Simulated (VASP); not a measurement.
# C (a cell with a defect) in VASP: single point with PBE

Aim: the single point of C (a cell with a defect) with PBE.

Everything below comes from runs of VASP 6.6.1. Logs are shortened: lines on timing, memory, paths and dates and some standing lists are left out, and cuts for length are marked.

### Step 1. The cell of the first run

The cell holds a defect, 63 atoms: a = 7.140 Å, b = 7.140 Å, c = 7.140 Å, α = 90.00°, β = 90.00°, γ = 90.00°.

### Step 2. Single point, PBE

The input, INCAR:

```
  ALGO = Normal
  EDIFF = 1E-6
  ENCUT = 520
  GGA = PE
  GGA_COMPAT = False
  ISIF = 2
  ISMEAR = 0
  LASPH = True
  LCHARG = False
  LREAL = Auto
  LWAVE = False
  NBANDS = 163
  NELM = 120
  PREC = Accurate
  SIGMA = 0.02
```

The input, KPOINTS:

```
k-points
0
Gamma
  2 2 2
```

The input, POSCAR:

```
C
1.0
    7.1400000000      0.0000000000      0.0000000000
    0.0000000000      7.1400000000      0.0000000000
    0.0000000000      0.0000000000      7.1400000000
C
63
Direct
    0.5004373950     -0.0020603641     -0.0007056022
    0.6344574230      0.1166392157      0.1190292717
    0.7840047619      0.2161574230     -0.0125690476
    0.8835225490      0.3657043417      0.1190292717
    0.7499343137     -0.0035915966      0.2530271709
    0.8751310924      0.1250308123      0.3765669468
   -0.0030450980      0.0032068627      0.0155760504
    0.1255383754      0.1256735294      0.1286030812
    0.2504717087      0.2497554622      0.0000801120
    0.3777128852      0.3737845938      0.1233144258
    0.5032219888      0.4969399160     -0.0015305322
    0.6263773109      0.6224488796      0.1233144258
    0.7504064426      0.7496901961      0.0000801120
    0.8744882353      0.8746235294      0.1286030812
    0.2513593838     -0.0007061625      0.2517397759
    0.3769196078      0.1247280112      0.3732805322
    0.5055627451      0.2484890756      0.2449333333
    0.6270848739      0.3730768908      0.3721308123
    0.7516726891      0.4945990196      0.2449333333
    0.8754337535      0.6232421569      0.3732805322
    0.4978443978     -0.0005603641      0.4991862745
    0.6240407563      0.1250284314      0.6254586835
    0.7505621849      0.2495995798      0.5001549020
    0.8751334734      0.3761211485      0.6254586835
    0.7356123249     -0.0071855742      0.7417579832
    0.0022222689      0.4997243697     -0.0007056022
    0.1256295518      0.6253805322      0.1253494398
    0.2481732493      0.7519885154      0.0011495798
    0.3747813725      0.8745322129      0.1253494398
    0.0037533613      0.2502274510      0.2530271709
    0.1265719888      0.3762487395      0.3761134454
    0.2519085434      0.4998007003      0.2495039216
    0.3752519608      0.6249098039      0.3748193277
    0.5003610644      0.7482532213      0.2495039216
    0.6239130252      0.8735899160      0.3761134454
   -0.0014763305      0.0016380952      0.5025654062
    0.1216788515      0.1275492997      0.6282432773
    0.2516399160      0.2515878151      0.4990096639
    0.3750865546      0.3758438375      0.6238359944
    0.5008676471      0.4992941176      0.4979731092
    0.6243179272      0.6250752101      0.6238359944
    0.7485739496      0.7485218487      0.4990095238
    0.8726126050      0.8784827731      0.6282432773
    0.2468351541      0.0028634454      0.7522036415
    0.3748418768      0.1255892157      0.8758032213
    0.5000015406      0.2501266106      0.7490371148
    0.6288021008      0.3713598039      0.8678396359
    0.7500351541      0.5001603641      0.7490371148
    0.8745725490      0.6253198880      0.8758032213
    0.0008679272      0.7488025210      0.2517396359
    0.1243921569      0.8757697479      0.3769911765
    0.0007222689      0.5023173669      0.4991862745
    0.1237784314      0.6276222689      0.6261675070
    0.2493046218      0.7508571429      0.5007871148
    0.3725396359      0.8763833333      0.6261675070
    0.0073471989      0.2645494398      0.7417581232
    0.1251871148      0.3760056022      0.8744289916
    0.2511124650      0.5024830532      0.7487173669
    0.3743483193      0.6258135854      0.8741554622
    0.4976787115      0.7490494398      0.7487173669
    0.6241563025      0.8749746499      0.8744289916
   -0.0027016807      0.7533266106      0.7522036415
    0.1173119048      0.8828498599      0.8769556022
```

Potentials or basis: VASP PAW PBE potentials, release 64 (C).

Launch:

```sh
> cat potpaw_PBE.64/C/POTCAR > POTCAR
> mpirun -np 1 vasp_std > vasp.out
```

OUTCAR:

```text
EDIFF = 1E-6
   ENCUT = 520
   GGA = PE
   ISIF = 2
   ISMEAR = 0
   LASPH = True
   LREAL = Auto
   NELM = 120
   PREC = Accurate

 ion  position               nearest neighbor table
   1  0.500  0.998  0.999-  61 1.53   2 1.54  29 1.55  45 1.55
   2  0.634  0.117  0.119-   5 1.53   1 1.54   3 1.59  17 1.59
   3  0.784  0.216  0.987-   4 1.59   2 1.59  47 1.78
   4  0.884  0.366  0.119-  30 1.53  26 1.54   3 1.59  19 1.59
   5  0.750  0.996  0.253-   2 1.53  14 1.53  35 1.53   6 1.56
   6  0.875  0.125  0.377-  23 1.54  36 1.54  30 1.56   5 1.56
   7  0.997  0.003  0.016-  14 1.50   8 1.50  63 1.57
   8  0.126  0.126  0.129-   7 1.50  30 1.53  15 1.55   9 1.56
   9  0.250  0.250  0.000-  45 1.54  10 1.54  57 1.55   8 1.56
  10  0.378  0.374  0.123-  11 1.54   9 1.54  17 1.55  32 1.56
  11  0.503  0.497  0.998-  12 1.54  10 1.54  47 1.57  59 1.58
  12  0.626  0.622  0.123-  11 1.54  13 1.54  19 1.55  34 1.56
  13  0.750  0.750  0.000-  49 1.54  12 1.54  61 1.55  14 1.56
[... 40 lines left out ...]
  54  0.249  0.751  0.501-  51 1.54  53 1.54  55 1.54  33 1.56
  55  0.373  0.876  0.626-  54 1.54  60 1.55  21 1.55  44 1.56
  56  0.007  0.265  0.742-  24 1.49  57 1.50  37 1.51
  57  0.125  0.376  0.874-  56 1.50  26 1.53   9 1.55  58 1.56
  58  0.251  0.502  0.749-  59 1.53  53 1.55  39 1.55  57 1.56
  59  0.374  0.626  0.874-  60 1.53  58 1.53  28 1.56  11 1.58
  60  0.498  0.749  0.749-  59 1.53  55 1.55  41 1.55  61 1.56
  61  0.624  0.875  0.874-  25 1.50   1 1.53  13 1.55  60 1.56
  62  0.997  0.753  0.752-  43 1.54  49 1.54  63 1.54  53 1.56
  63  0.117  0.883  0.877-  62 1.54  44 1.54   7 1.57  28 1.59

  LATTYP: Found a simple cubic cell.
 ALAT       =     7.1400000000

  Lattice vectors:

 A1 = (   7.1400000000,   0.0000000000,   0.0000000000)
 A2 = (   0.0000000000,   7.1400000000,   0.0000000000)
 A3 = (   0.0000000000,   0.0000000000,   7.1400000000)

Analysis of symmetry for initial positions (statically):
=====================================================================
 Subroutine PRICEL returns:
 Original cell was already a primitive cell.

 Routine SETGRP: Setting up the symmetry group for a
 simple cubic supercell.

 Subroutine GETGRP returns: Found  2 space group operations
 (whereof  1 operations were pure point group operations)
 out of a pool of 48 trial point group operations.

The static configuration has the point symmetry C_1 .
 The point group associated with its full space group is C_1h.

Analysis of symmetry for dynamics (positions and initial velocities):
=====================================================================
 Subroutine PRICEL returns:
 Original cell was already a primitive cell.

 Routine SETGRP: Setting up the symmetry group for a
 simple cubic supercell.

 Subroutine GETGRP returns: Found  2 space group operations
 (whereof  1 operations were pure point group operations)
 out of a pool of 48 trial point group operations.

The dynamic configuration has the point symmetry C_1 .
 The point group associated with its full space group is C_1h.

 Subroutine INISYM returns: Found  2 space group operations
 (whereof  1 operations are pure point group operations),
 and found     1 'primitive' translations

----------------------------------------------------------------------------------------

                                     Primitive cell

  volume of cell :     363.9943

  direct lattice vectors                    reciprocal lattice vectors
     7.140000000  0.000000000  0.000000000     0.140056022  0.000000000  0.000000000
     0.000000000  7.140000000  0.000000000     0.000000000  0.140056022  0.000000000
     0.000000000  0.000000000  7.140000000     0.000000000  0.000000000  0.140056022

  length of vectors
     7.140000000  7.140000000  7.140000000     0.140056022  0.140056022  0.140056022

  position of ions in fractional coordinates (direct lattice)
     0.500437395  0.997939636  0.999294398
     0.634457423  0.116639216  0.119029272
     0.784004762  0.216157423  0.987430952
     0.883522549  0.365704342  0.119029272
     0.749934314  0.996408403  0.253027171
     0.875131092  0.125030812  0.376566947
[... 55 lines left out ...]
     0.997298319  0.753326611  0.752203642
[... 80 lines left out ...]
     0.000000000  0.070028011  0.000000000     0.000000000  0.500000000  0.000000000
     0.000000000  0.000000000  0.070028011     0.000000000  0.000000000  0.500000000

  Length of vectors
     0.070028011  0.070028011  0.070028011

  Shift w.r.t. Gamma in fractional coordinates (k-lattice)
     0.000000000  0.000000000  0.000000000

 Subroutine IBZKPT returns following result:
 ===========================================

 Found      6 irreducible k-points:

 Following reciprocal coordinates:
            Coordinates               Weight
  0.000000  0.000000  0.000000      1.000000
  0.500000  0.000000  0.000000      2.000000
  0.000000  0.000000  0.500000      1.000000
  0.500000  0.500000  0.000000      1.000000
  0.000000  0.500000  0.500000      2.000000
  0.500000  0.500000  0.500000      1.000000
   k-points           NKPTS =      6   k-points in BZ     NKDIM =      6   number of bands    NBANDS=    163
   number of dos      NEDOS =    301   number of ions     NIONS =     63
   total plane-waves  NPLWV = 157464
   dimension x,y,z NGX =    54 NGY =   54 NGZ =   54
   dimension x,y,z NGXF=   108 NGYF=  108 NGZF=  108
   ions per type =              63
   NGX,Y,Z   is equivalent  to a cutoff of  12.57, 12.57, 12.57 a.u.
   NGXF,Y,Z  is equivalent  to a cutoff of  25.15, 25.15, 25.15 a.u.
 SYSTEM =  unknown system
   PREC   = accura    normal or accurate (medium, high low for compatibility)
   ISTART =      0    job   : 0-new  1-cont  2-samecut
   ICHARG =      2    charge: 1-file 2-atom 10-const
   ISPIN  =      1    spin polarized calculation?
   LNONCOLLINEAR =      F non collinear calculations
   LSORBIT =      F    spin-orbit coupling
   LASPH  =      T    aspherical Exc in radial PAW
   ENCUT  =  520.0 eV  38.22 Ry    6.18 a.u.  13.28 13.28 13.28*2*pi/ulx,y,z
   NELM   =    120;   NELMIN=  2; NELMDL= -5     # of ELM steps
   EDIFF  = 0.1E-05   stopping-criterion for ELM
   LREAL  =      T    real-space projection
   EDIFFG = 0.1E-04   stopping-criterion for IOM
   NSW    =      0    number of steps for IOM
   IBRION =     -1    ionic relax: 0-MD 1-quasi-New 2-CG
   NFREE  =      0    steps in history (QN), initial steepest desc. (CG)
   ISIF   =      2    stress and relaxation
   ISYM   =      2    0-nonsym 1-usesym 2-fastsym
   POTIM  = 0.5000    time-step for ionic-motion
   TEBEG  =    0.0;   TEEND  =   0.0 temperature during run
   PSTRESS=    0.0 pullay stress
   NELECT =     252.0000    total number of electrons
   NUPDOWN=      -1.0000    fix difference up-down
   EMIN   =  10.00;   EMAX   =-10.00  energy-range for DOS
   EFERMI =   0.00;   METHOD = LEGACY
   ISMEAR =     0;   SIGMA  =   0.02  broadening in eV -4-tet -1-fermi 0-gaus
   EFERMI_NEDOS =   21; number of points for ismear=-14 and -15
   IALGO  =     38    algorithm
   IMIX   =      4    mixing-type and parameters
     AMIX     =   0.40;   BMIX     =  1.00
     AMIX_MAG =   1.60;   BMIX_MAG =  1.00
  volume/ion in A,a.u.               =       5.78        38.99
  Fermi-wavevector in a.u.,A,eV,Ry     =   1.448250  2.736795 28.537232  2.097427
  Thomas-Fermi vector in A             =   2.566112
   LORBIT       =      0    0 simple, 1 ext, 2 COOP (PROOUT), +10 PAW based schemes
   GGA     = PE    functional components
   LHFCALC =     F    Hartree Fock is set to
   AEXX    =    0.0000 exact exchange contribution
   IVDW    =     0    specifies the selected vdW correction
   LEPSILON=     F    determine dielectric tensor
   LRPA    =     F    only Hartree local field effects (RPA)
 non-spin polarized calculation
 Gauss-broadening in eV      SIGMA  =   0.02
  energy-cutoff  :      520.00
  volume of cell :      363.99
 maximum number of plane-waves:      9808
 NGX is ok and might be reduce to    54

 number of electron     252.0000001 magnetization

 Free energy of the ion-electron system (eV)
  ---------------------------------------------------
  ext. energy  EPLUGINS =         0.00000000
  ---------------------------------------------------
  free energy    TOTEN  =      -564.88200515 eV

  energy without entropy =     -564.87817844  energy(sigma->0) =     -564.88009179

 E-fermi :  10.7119     XC(G=0): -13.1612

 val. band max:       10.7070190095   @ k =   0.5000   0.0000   0.0000
 cond. band min:      10.7846046382   @ k =   0.0000   0.0000   0.5000
 fundamental gap:      0.0775856286
 Fermi energy:        10.7118967237

 k-point     1 :       0.0000    0.0000    0.0000
  band No.  band energies     occupation
      1     -11.9038      2.00000
      2      -9.7590      2.00000
      3      -9.7579      2.00000
      4      -9.6800      2.00000
      5      -9.6762      2.00000
      6      -9.5474      2.00000
[... 835 lines left out ...]
    137      15.5021      0.00000
    138      15.5074      0.00000
 [bands above 138 left out]

------------------------ aborting loop because EDIFF is reached ----------------------------------------

  FORCE on cell =-STRESS in cart. coord.  units (eV):
  Direction    XX          YY          ZZ          XY          YZ          ZX
  --------------------------------------------------------------------------------------
  -------------------------------------------------------------------------------------
  Total       -3.8412907     -3.8412907      6.4107956      9.1330089     -6.8802818      6.8802815
  in kB      -16.9080344    -16.9080344     28.2181069     40.2003495    -30.2846230     30.2846216
  external PRESSURE =      -1.8659873 kB  Pullay stress =       0.0000000 kB

 VOLUME and BASIS-vectors are now :
 -----------------------------------------------------------------------------
  energy-cutoff  :      520.00
  volume of cell :      363.99
      direct lattice vectors                 reciprocal lattice vectors
     7.140000000  0.000000000  0.000000000     0.140056022  0.000000000  0.000000000
     0.000000000  7.140000000  0.000000000     0.000000000  0.140056022  0.000000000
     0.000000000  0.000000000  7.140000000     0.000000000  0.000000000  0.140056022

 POSITION                                       TOTAL-FORCE (eV/Angst)
 -----------------------------------------------------------------------------------
      3.57312      7.12529      7.13496         0.045048      0.052852     -0.023507
      4.53003      0.83280      0.84987         0.024209      0.277174      0.078606
      5.59779      1.54336      7.05026        -2.463503      2.463503      1.569492
      6.30835      2.61113      0.84987        -0.277174     -0.024209      0.078606
      5.35453      7.11436      1.80661         0.037269      0.029927     -0.012294
      6.24844      0.89272      2.68869         0.028603     -0.028603     -0.011591
[... 55 lines left out ...]
      7.12071      5.37875      5.37073         0.015432     -0.042772     -0.018500
      0.83761      6.30355      6.26146         0.075495     -0.075495     -0.014524
 -----------------------------------------------------------------------------------
    total drift:                                0.030058     -0.035032     -0.030660

  FREE ENERGIE OF THE ION-ELECTRON SYSTEM (eV)
  ---------------------------------------------------
  free  energy   TOTEN  =      -564.8820051465 eV

  energy  without entropy=     -564.8781784423  energy(sigma->0) =     -564.88009179
```

Wall time 11 min (1 thread of Intel Xeon Platinum 8488C (Sapphire Rapids), shared host); peak memory 0.52 GiB.

What came out:

```
Free energy            : -564.8820 eV
Pressure               : -0.2 GPa
Largest force          : 3.821 eV/Å
Band gap on the k mesh : zero (bands 126 and 127 overlap by 0.29 eV)
```

Forces on the atoms (eV/Å):
```
C    0.045  0.053 -0.024
C    0.024  0.277  0.079
C   -2.464  2.464  1.569
C   -0.277 -0.024  0.079
C    0.037  0.030 -0.012
C    0.029 -0.029 -0.012
C    0.381 -0.381  0.109
C   -0.023 -0.051 -0.081
C   -0.012 -0.028 -0.029
C    0.001  0.005  0.017
C    0.076 -0.076  0.048
C   -0.005 -0.001  0.017
C    0.028  0.012 -0.029
C    0.051  0.023 -0.081
C    0.024  0.013 -0.013
C    0.027  0.013 -0.024
C   -0.085 -0.030  0.107
C   -0.012  0.012  0.034
C    0.030  0.085  0.107
C   -0.013 -0.027 -0.024
C    0.010 -0.019 -0.050
C    0.033 -0.061 -0.081
C    0.014 -0.014 -0.025
C    0.061 -0.033 -0.081
C    0.055 -0.210 -0.588
C   -0.053 -0.045 -0.024
C   -0.010 -0.040 -0.023
C    0.077 -0.077 -0.013
C    0.040  0.010 -0.023
C   -0.030 -0.037 -0.012
C    0.004 -0.023 -0.030
C   -0.008 -0.007 -0.016
C    0.002 -0.002  0.005
C    0.007  0.008 -0.016
C    0.023 -0.004 -0.030
C    0.046 -0.046 -0.064
C    0.087 -0.012 -0.125
C    0.065 -0.037 -0.056
C    0.090 -0.033  0.040
C    0.012 -0.012  0.014
C    0.033 -0.090  0.040
C    0.037 -0.065 -0.056
C    0.012 -0.087 -0.125
C    0.043 -0.015 -0.018
C    0.038 -0.021 -0.027
C    0.028 -0.067 -0.031
C    0.757 -0.757  0.399
C    0.067 -0.028 -0.031
C    0.021 -0.038 -0.027
C   -0.013 -0.024 -0.013
C    0.009 -0.009 -0.046
C    0.019 -0.010 -0.050
C    0.020 -0.025 -0.027
C    0.000  0.000 -0.023
C    0.025 -0.020 -0.027
C    0.210 -0.055 -0.588
C   -0.083 -0.135  0.049
C    0.014 -0.028 -0.037
C    0.120 -0.120  0.021
C    0.028 -0.014 -0.037
C    0.135  0.083  0.049
C    0.015 -0.043 -0.018
C    0.075 -0.075 -0.015
```

Caveat: the k points lie up to 0.44 Å⁻¹ apart.

The gap in the log of VASP goes by the Fermi energy; the results here count the filled bands.